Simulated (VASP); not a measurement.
Crystal: Zn.

```xyz
3
Lattice="2.2375 -1.2908 0.0000 2.2375 1.2908 0.0000 -1.5702 0.0000 7.2017" Properties=species:S:1:pos:R:3 pbc="T T T"
Zn    2.9564    0.0000    2.4090
Zn   -0.0516    0.0000    4.7927
Zn    0.0000    0.0000    0.0000
```

Base run:

| Property | Result |
| --- | --- |
| Program | VASP 6.6.1 |
| Functional | PBE |
| Potentials or basis | VASP PAW PBE potentials, release 64 (Zn) |
| Cutoff | 520 eV |
| k mesh | 12 × 12 × 4 |
| Occupations | fermi-dirac, width 0.05 eV |
| Spin | no spin polarisation |

Its results: band gap on the k mesh zero (bands 18 and 19 overlap by 4.36 eV); pressure 8.9 GPa; largest force 0.020 eV/Å.

Q: The run is repeated on the same cell with these changes: functional from PBE to r2SCAN; further incar settings from ALGO = Fast; EDIFF = 1e-07; NBANDS = 25 to ALGO = Normal; EDIFF = 1e-06; NBANDS = 25. What comes out?

A: Band gap on the k mesh zero (bands 18 and 19 overlap by 4.48 eV); pressure 4.5 GPa; largest force 0.022 eV/Å.

Caveats: the cell stands under pressure; the PAW data sets were made with another functional, which shifts forces and pressure a little (at least some runs).

Wall time of the runs with 3 atoms in the input: PBE single point, 79 s on one MPI rank of AMD EPYC 9R45 (Zen 5); r2SCAN single point, 4 min on one MPI rank of Intel Xeon 6975P-C (Granite Rapids). Launch command: `mpirun -np 1 vasp_std > vasp.out`. Each time covers all that its run computed. The hosts were shared, so the times are rough.
